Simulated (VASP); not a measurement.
# Si8N (a cell with a defect) in VASP: further runs, part 2 of 3

VASP 6.6.1. The steps go on from the part before.

**3. Single point, PBE**

INCAR

```
PREC = Accurate
ENCUT = 520
EDIFF = 1E-6
ISMEAR = 0
SIGMA = 0.15
LREAL = False
LASPH = True
NELM = 120
ALGO = Normal
ISIF = 2
LWAVE = False
LCHARG = True
GGA = PE
LELF = True
LVHAR = True
NBANDS = 28
GGA_COMPAT = False
```

KPOINTS

```
regular mesh
0
Gamma
  6 6 6
```

POSCAR

```
Si8N
1.0
    4.7218258405      2.7261474201      1.8874557466
   -4.7218258405      2.7261474201      1.8874557466
    0.0000000000     -5.4522948402      1.8874557466
Si N
8 1
Direct
    0.0198044603      0.7179030939      0.5216794332
    0.9801955397      0.2820969061      0.4783205668
    0.7140043589      0.7140043589      0.7140043589
    0.2820969061      0.4783205668      0.9801955397
    0.4783205668      0.9801955397      0.2820969061
    0.7179030939      0.5216794332      0.0198044603
    0.2859956411      0.2859956411      0.2859956411
    0.5216794332      0.0198044603      0.7179030939
    0.3012364272     -0.1449872335     -1.0635288730
```

Potentials or basis: VASP PAW PBE potentials, release 64 (Si, N).

Command:

```bash
cat potpaw_PBE.64/Si/POTCAR potpaw_PBE.64/N/POTCAR > POTCAR
mpirun -np 1 vasp_std > vasp.out
```

OUTCAR:

```text
PREC = Accurate
   ENCUT = 520
   EDIFF = 1E-6
   ISMEAR = 0
   LREAL = False
   LASPH = True
   NELM = 120
   ISIF = 2
   GGA = PE

 ion  position               nearest neighbor table
   1  0.020  0.718  0.522-   9 2.05   2 2.36   3 2.38   8 2.39   6 2.39
   2  0.980  0.282  0.478-   1 2.36   7 2.38   5 2.39   4 2.39
   3  0.714  0.714  0.714-   8 2.38   1 2.38   6 2.38   7 2.42
   4  0.282  0.478  0.980-   9 2.24   6 2.36   7 2.38   5 2.39   2 2.39
   5  0.478  0.980  0.282-   9 1.64   8 2.36   7 2.38   4 2.39   2 2.39
   6  0.718  0.522  0.020-   4 2.36   3 2.38   8 2.39   1 2.39
   7  0.286  0.286  0.286-   5 2.38   2 2.38   4 2.38   3 2.42
   8  0.522  0.020  0.718-   9 2.28   5 2.36   3 2.38   6 2.39   1 2.39
   9  0.301  0.855  0.936-   5 1.64   1 2.05   4 2.24   8 2.28

  LATTYP: Found a trigonal (rhomboedric) cell.
 ALAT       =     5.7697494070
 COS(alpha) =    -0.3394793489

  Lattice vectors:

 A1 = (   4.7218258405,   2.7261474201,   1.8874557466)
 A2 = (  -4.7218258405,   2.7261474201,   1.8874557466)
 A3 = (   0.0000000000,  -5.4522948402,   1.8874557466)

Analysis of symmetry for initial positions (statically):
=====================================================================
 Subroutine PRICEL returns:
 Original cell was already a primitive cell.

 Routine SETGRP: Setting up the symmetry group for a
 trigonal (rhombohedral) supercell.

 Subroutine GETGRP returns: Found  1 space group operations
 (whereof  1 operations were pure point group operations)
 out of a pool of 12 trial point group operations.

The static configuration has the point symmetry C_1 .

Analysis of symmetry for dynamics (positions and initial velocities):
=====================================================================
 Subroutine PRICEL returns:
 Original cell was already a primitive cell.

 Routine SETGRP: Setting up the symmetry group for a
 trigonal (rhombohedral) supercell.

 Subroutine GETGRP returns: Found  1 space group operations
 (whereof  1 operations were pure point group operations)
 out of a pool of 12 trial point group operations.

The dynamic configuration has the point symmetry C_1 .

 Subroutine INISYM returns: Found  1 space group operations
 (whereof  1 operations are pure point group operations),
 and found     1 'primitive' translations

----------------------------------------------------------------------------------------

                                     Primitive cell

  volume of cell :     145.7764

  direct lattice vectors                    reciprocal lattice vectors
     4.721825841  2.726147420  1.887455747     0.105891241  0.061136337  0.176604582
    -4.721825841  2.726147420  1.887455747    -0.105891241  0.061136337  0.176604582
     0.000000000 -5.452294840  1.887455747     0.000000000 -0.122272673  0.176604582

  length of vectors
     5.769749407  5.769749407  5.769749407     0.214801734  0.214801734  0.214801734

  position of ions in fractional coordinates (direct lattice)
     0.019804460  0.717903094  0.521679433
     0.980195540  0.282096906  0.478320567
     0.714004359  0.714004359  0.714004359
     0.282096906  0.478320567  0.980195540
     0.478320567  0.980195540  0.282096906
     0.717903094  0.521679433  0.019804460
[... 67 lines left out ...]
  0.166667  0.000000  0.500000      2.000000
 [... further k-points ...]
   k-points           NKPTS =    112   k-points in BZ     NKDIM =    112   number of bands    NBANDS=     28
   number of dos      NEDOS =    301   number of ions     NIONS =      9
   total plane-waves  NPLWV = 110592
   dimension x,y,z NGX =    48 NGY =   48 NGZ =   48
   dimension x,y,z NGXF=    96 NGYF=   96 NGZF=   96
   ions per type =               8   1
   NGX,Y,Z   is equivalent  to a cutoff of  13.83, 13.83, 13.83 a.u.
   NGXF,Y,Z  is equivalent  to a cutoff of  27.66, 27.66, 27.66 a.u.
 SYSTEM =  unknown system
   PREC   = accura    normal or accurate (medium, high low for compatibility)
   ISTART =      0    job   : 0-new  1-cont  2-samecut
   ICHARG =      2    charge: 1-file 2-atom 10-const
   ISPIN  =      1    spin polarized calculation?
   LNONCOLLINEAR =      F non collinear calculations
   LSORBIT =      F    spin-orbit coupling
   LASPH  =      T    aspherical Exc in radial PAW
   ENCUT  =  520.0 eV  38.22 Ry    6.18 a.u.  10.73 10.73 10.73*2*pi/ulx,y,z
   NELM   =    120;   NELMIN=  2; NELMDL= -5     # of ELM steps
   EDIFF  = 0.1E-05   stopping-criterion for ELM
   LREAL  =      F    real-space projection
   EDIFFG = 0.1E-04   stopping-criterion for IOM
   NSW    =      0    number of steps for IOM
   IBRION =     -1    ionic relax: 0-MD 1-quasi-New 2-CG
   NFREE  =      0    steps in history (QN), initial steepest desc. (CG)
   ISIF   =      2    stress and relaxation
   ISYM   =      2    0-nonsym 1-usesym 2-fastsym
   POTIM  = 0.5000    time-step for ionic-motion
   TEBEG  =    0.0;   TEEND  =   0.0 temperature during run
   PSTRESS=    0.0 pullay stress
   NELECT =      37.0000    total number of electrons
   NUPDOWN=      -1.0000    fix difference up-down
   EMIN   =  10.00;   EMAX   =-10.00  energy-range for DOS
   EFERMI =   0.00;   METHOD = LEGACY
   ISMEAR =     0;   SIGMA  =   0.15  broadening in eV -4-tet -1-fermi 0-gaus
   EFERMI_NEDOS =   21; number of points for ismear=-14 and -15
   IALGO  =     38    algorithm
   IMIX   =      4    mixing-type and parameters
     AMIX     =   0.40;   BMIX     =  1.00
     AMIX_MAG =   1.60;   BMIX_MAG =  1.00
  volume/ion in A,a.u.               =      16.20       109.31
  Fermi-wavevector in a.u.,A,eV,Ry     =   1.036525  1.958748 14.617873  1.074383
  Thomas-Fermi vector in A             =   2.170919
   LORBIT       =      0    0 simple, 1 ext, 2 COOP (PROOUT), +10 PAW based schemes
   GGA     = PE    functional components
   LHFCALC =     F    Hartree Fock is set to
   AEXX    =    0.0000 exact exchange contribution
   IVDW    =     0    specifies the selected vdW correction
   LEPSILON=     F    determine dielectric tensor
   LRPA    =     F    only Hartree local field effects (RPA)
 non-spin polarized calculation
 Gauss-broadening in eV      SIGMA  =   0.15
  energy-cutoff  :      520.00
  volume of cell :      145.78
 maximum number of plane-waves:      3961
 NGX is ok and might be reduce to    48

 number of electron      36.9999999 magnetization

 Free energy of the ion-electron system (eV)
  ---------------------------------------------------
  ext. energy  EPLUGINS =         0.00000000
  ---------------------------------------------------
  free energy    TOTEN  =       -47.54069259 eV

  energy without entropy =      -47.49475825  energy(sigma->0) =      -47.51772542

 E-fermi :   7.2670     XC(G=0): -10.2841

 val. band max:        7.2560364073   @ k =  -0.3333  -0.3333   0.1667
 cond. band min:       7.2677967296   @ k =  -0.1667   0.5000   0.0000
 fundamental gap:      0.0117603223
 Fermi energy:         7.2670285198

 k-point     1 :       0.0000    0.0000    0.0000
  band No.  band energies     occupation
      1      -9.0009      2.00000
      2      -4.2728      2.00000
      3      -2.1297      2.00000
      4      -0.9098      2.00000
      5      -0.5556      2.00000
      6      -0.2109      2.00000
[... 733 lines left out ...]
     27      11.6496      0.00000
     28      11.9864      0.00000

 [... further k-points ...]

------------------------ aborting loop because EDIFF is reached ----------------------------------------

  FORCE on cell =-STRESS in cart. coord.  units (eV):
  Direction    XX          YY          ZZ          XY          YZ          ZX
  --------------------------------------------------------------------------------------
  -------------------------------------------------------------------------------------
  Total        3.5212812      1.5919763      7.9468714      0.7020573     -2.6218509      0.0861022
  in kB       38.7011580     17.4968491     87.3412566      7.7160637    -28.8158374      0.9463189
  external PRESSURE =      47.8464212 kB  Pullay stress =       0.0000000 kB

 VOLUME and BASIS-vectors are now :
 -----------------------------------------------------------------------------
  energy-cutoff  :      520.00
  volume of cell :      145.78
      direct lattice vectors                 reciprocal lattice vectors
     4.721825841  2.726147420  1.887455747     0.105891241  0.061136337  0.176604582
    -4.721825841  2.726147420  1.887455747    -0.105891241  0.061136337  0.176604582
     0.000000000 -5.452294840  1.887455747     0.000000000 -0.122272673  0.176604582

 POSITION                                       TOTAL-FORCE (eV/Angst)
 -----------------------------------------------------------------------------------
     -3.29630     -0.83325      2.37704         0.011291     -0.832749      0.650916
      3.29630      0.83325      3.28533         0.434820     -0.171044     -0.174663
      0.00000      0.00000      4.04295        -0.151286      0.228291     -0.199689
     -0.92653     -3.27130      3.28533         0.039598      0.362084     -0.532148
     -2.36977      2.43805      3.28533         0.162247     -0.728394      2.434746
      0.92653      3.27130      2.37704        -0.078081      0.448201     -0.061492
      0.00000      0.00000      1.61941        -0.914754     -0.664345      0.267802
      2.36977     -2.43805      2.37704        -0.120070     -1.193412      0.060194
     -2.61484     -1.95381      3.94992         0.616236      2.551369     -2.445667
 -----------------------------------------------------------------------------------
    total drift:                                0.000219      0.000137      0.000096

  FREE ENERGIE OF THE ION-ELECTRON SYSTEM (eV)
  ---------------------------------------------------
  free  energy   TOTEN  =       -47.5406925916 eV

  energy  without entropy=      -47.4947582542  energy(sigma->0) =      -47.51772542
```

Wall time 7.6 min (1 thread of Oxide Virtual Turin-like, shared host); peak memory 0.51 GiB.

What came out:

| Item | Value |
| --- | --- |
| Free energy | -47.5407 eV |
| Pressure | 4.8 GPa |
| Largest force | 3.588 eV/Å |
| Band gap on the k mesh | zero (an odd number of electrons rules out a gap without spin polarisation) |

Forces on the atoms (eV/Å):
```
Si   0.011 -0.833  0.651
Si   0.435 -0.171 -0.175
Si  -0.151  0.228 -0.200
Si   0.040  0.362 -0.532
Si   0.162 -0.728  2.435
Si  -0.078  0.448 -0.061
Si  -0.915 -0.664  0.268
Si  -0.120 -1.193  0.060
N    0.616  2.551 -2.446
```

Stress tensor (GPa, compression positive):
```
 3.87  0.77  0.09
 0.77  1.75 -2.88
 0.09 -2.88  8.73
```

Levels at points of the mesh, in eV from the Fermi level:
```csv
k point,band 16,band 17,band 18,band 19,band 20,band 21,band 22,band 23
"(0.00, 0.00, 0.00)",-1.49,-1.07,-0.91,0.84,1.07,2.40,3.09,3.34
"(0.50, 0.00, 0.00)",-1.51,-1.15,-0.45,-0.10,0.39,0.90,2.09,2.30
"(0.00, 0.50, 0.00)",-1.34,-1.15,-0.95,-0.23,0.30,1.72,1.88,2.53
"(0.00, 0.00, 0.50)",-1.57,-1.11,-0.67,-0.04,0.83,1.47,1.83,2.47
"(0.50, 0.50, 0.00)",-2.03,-1.10,-0.72,-0.29,0.41,1.47,1.85,2.29
"(0.50, 0.00, 0.50)",-1.74,-1.43,-0.86,-0.11,1.01,1.73,2.03,2.15
"(0.00, 0.50, 0.50)",-1.64,-1.46,-1.08,0.05,0.84,1.26,1.54,1.85
"(0.50, 0.50, 0.50)",-0.81,-0.56,-0.46,0.44,1.08,2.26,2.59,2.82
```

Caveat: an odd number of electrons without spin polarisation forces a metal; a magnetic or distorted state may lie lower.

**4. Single point, PBE**

INCAR

```
PREC     = Accurate       # precision mode
ENCUT    = 520            # plane-wave cutoff, eV
EDIFF    = 1E-6           # SCF threshold, eV
ISMEAR   = 0              # smearing method
SIGMA    = 0.15           # smearing width, eV
LREAL    = F              # projectors in reciprocal space
LASPH    = T              # aspherical terms in the spheres
NELM     = 120            # most SCF steps
ALGO     = Normal         # electronic algorithm
ISIF     = 2              # what is computed and relaxed
LWAVE    = F              # write WAVECAR
LCHARG   = F              # write CHGCAR
GGA      = PE             # functional
NBANDS   = 28             # bands
GGA_COMPAT= F
```

KPOINTS is that of step 3.

POSCAR: that of step 3 with these lines changed.

```diff
@@ -16,2 +16,2 @@
     0.5216794332      0.0198044603      0.7179030939
-    0.3012364272     -0.1449872335     -1.0635288730
+    0.0512364272     -0.0616539002     -1.2301955397
```

Command:

```bash
cat potpaw_PBE.64/Si/POTCAR potpaw_PBE.64/N/POTCAR > POTCAR
mpirun -np 1 vasp_std > vasp.out
```

Wall time 15 min (1 thread of Oxide Virtual Turin-like, shared host); peak memory 0.5 GiB.

Results (log left out):

| Quantity | Value |
| --- | --- |
| Free energy | -47.3868 eV |
| Pressure | 10.7 GPa |
| Largest force | 13.273 eV/Å |
| Band gap on the k mesh | zero (an odd number of electrons rules out a gap without spin polarisation) |

Forces in eV/Å, atoms in the order of the input:
```
Si   8.600  7.149 -7.149
Si  -0.056 -0.170  0.119
Si  -1.282 -1.285  0.741
Si  -0.213 -0.153 -0.038
Si   0.093  0.069  0.041
Si   0.080  0.144 -0.082
Si   0.221  0.610  0.054
Si   0.691  0.295  0.315
N   -8.133 -6.657  6.000
```

Stress tensor (GPa, compression positive):
```
13.46  8.18 -6.44
 8.18  9.37 -6.51
-6.44 -6.51  9.39
```

Levels at points of the mesh, in eV from the Fermi level:
```csv
k point,band 17,band 18,band 19,band 20,band 21,band 22
"(0.00, 0.00, 0.00)",-0.62,0.19,0.51,1.69,2.53,2.94
"(0.50, 0.00, 0.00)",-1.32,-0.65,-0.24,1.38,2.06,2.50
"(0.00, 0.50, 0.00)",-0.71,-0.55,0.24,1.13,1.83,2.41
"(0.00, 0.00, 0.50)",-1.24,-0.47,0.38,1.11,1.89,2.38
"(0.50, 0.50, 0.00)",-1.20,-0.69,-0.17,0.97,1.46,2.08
"(0.50, 0.00, 0.50)",-1.06,-0.68,-0.07,1.02,1.53,2.18
"(0.00, 0.50, 0.50)",-1.10,-0.84,-0.06,1.39,1.99,2.07
"(0.50, 0.50, 0.50)",-0.55,-0.05,0.74,1.67,2.50,3.07
```

Caveat: an odd number of electrons without spin polarisation forces a metal; a magnetic or distorted state may lie lower.

**5. Single point, PBE**

INCAR

```
ALGO = Normal ; EDIFF = 1E-6
ENCUT = 520 ; GGA = PE
GGA_COMPAT = False ; ISIF = 2
ISMEAR = 0 ; LASPH = True
LCHARG = False ; LREAL = False
LWAVE = False ; NBANDS = 28
NELM = 120 ; PREC = Accurate
SIGMA = 0.15
```

KPOINTS

```
k-points
0
Gamma
  6 6 6
```

POSCAR: that of step 4 with these lines changed.

```diff
@@ -16,2 +16,2 @@
     0.5216794332      0.0198044603      0.7179030939
-    0.0512364272     -0.0616539002     -1.2301955397
+   -0.1154302395      0.2716794332     -1.0635288730
```

Command:

```bash
cat potpaw_PBE.64/Si/POTCAR potpaw_PBE.64/N/POTCAR > POTCAR
mpirun -np 1 vasp_std > vasp.out
```

It took 14 min on 1 thread of Oxide Virtual Turin-like, shared host; peak memory 0.5 GiB.

Results (log left out):

```yaml
Free_energy: -47.9820 eV
Pressure: 3.5 GPa
Largest_force: 3.038 eV/Å
Band_gap_on_the_k_mesh: zero (an odd number of electrons rules out a gap without spin polarisation)
```

Forces on the atoms (eV/Å):
```
Si  -0.663 -0.480  0.082
Si   0.434  0.331  0.198
Si   0.289 -0.324 -0.403
Si  -0.912 -0.874 -1.371
Si   0.045  0.300 -0.307
Si   1.335  0.881  1.249
Si   0.323 -0.246 -0.244
Si   1.020  0.028 -1.566
N   -1.871  0.383  2.362
```

Stress tensor (GPa, compression positive):
```
 0.09 -0.68 -2.34
-0.68  3.15 -1.64
-2.34 -1.64  7.20
```

Levels at points of the mesh, in eV from the Fermi level:
```
           k point  band 16  band 17  band 18  band 19  band 20  band 21
(0.00, 0.00, 0.00)    -1.33    -0.95    -0.58     0.77     1.32     2.32
(0.50, 0.00, 0.00)    -1.52    -1.10    -0.53    -0.19     1.03     1.65
(0.00, 0.50, 0.00)    -1.40    -1.36    -0.22     0.11     0.25     0.74
(0.00, 0.00, 0.50)    -1.40    -1.14    -0.73     0.02     1.25     1.51
(0.50, 0.50, 0.00)    -1.52    -1.39    -0.96     0.04     0.85     1.50
(0.50, 0.00, 0.50)    -1.73    -1.10    -1.08    -0.30     0.92     1.46
(0.00, 0.50, 0.50)    -1.77    -1.21    -0.90    -0.05     0.79     1.03
(0.50, 0.50, 0.50)    -0.84    -0.52    -0.37     0.40     1.53     2.22
```

Caveat: an odd number of electrons without spin polarisation forces a metal; a magnetic or distorted state may lie lower.

(Part 2 of 3 ends here.)
